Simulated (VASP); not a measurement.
Set up this calculation in VASP 6.6.1, as the native input.

```yaml
Task: relaxation of cell and atoms
Functional: PBE
Potentials_or_basis: VASP PAW PBE potentials, release 64 (B, As)
Cutoff: 600 eV
k_mesh: 6 × 6 × 4
Occupations: gaussian, width 0.1 eV
Spin: no spin polarisation
Dipole_correction: no
Further_INCAR_settings: ALGO = Normal; EDIFF = 1e-06; IBRION = 2; EDIFFG = -0.04; NSW = 90; ISIF = 3
```

The structure of BAs lies in POSCAR:

```
BAs
1.0
    4.3762813800      0.0000000000      0.0000000000
   -2.1881406900      3.7899708500      0.0000000000
    0.0000000000      0.0000000000      4.1330895500
B As
2 2
Direct
    0.3333333300      0.6666666700      0.7111129600
    0.6666666700      0.3333333300      0.7111129600
    0.3333333300      0.6666666700      0.3444870600
    0.6666666700      0.3333333300      0.3444870600
```

The cell was generated, and may not be a known phase.

The input as run:

INCAR

```
  PREC = Accurate
  ENCUT = 600
  EDIFF = 1E-6
  ISMEAR = 0
  SIGMA = 0.1
  LREAL = F
  LASPH = T
  NELM = 80
  ALGO = Normal
  ISIF = 3
  LWAVE = F
  LCHARG = F
  GGA = PE
  IBRION = 2
  NSW = 90
  EDIFFG = -0.04
```

KPOINTS

```
Automatic mesh
0
Gamma
  6 6 4
```

Potentials or basis: VASP PAW PBE potentials, release 64 (B, As).

Command:

```console
$ cat potpaw_PBE.64/B/POTCAR potpaw_PBE.64/As/POTCAR > POTCAR
$ mpirun -np 1 vasp_std > vasp.out
```

Results of the run:

The relaxed volume is 16.87 Å³/atom and the relaxed cell is a = 4.158 Å, b = 4.158 Å, c = 4.507 Å, α = 90.00°, β = 90.00°, γ = 120.00°. The space group after relaxing (to 0.1 Å) is P6/mmm (No. 191) and the pressure after relaxing is 0.0 GPa. The largest force after relaxing is 0.010 eV/Å. The band gap on the k mesh is zero (bands 8 and 9 overlap by 1.96 eV).

Caveat: the k points lie up to 0.35 Å⁻¹ apart in the final cell, too coarse for converged energies and pressures of a metal.

Wall time 110 s on 1 thread of Intel(R) Xeon(R) 6975P-C (Granite Rapids), on a shared host, peak memory 0.23 GiB.
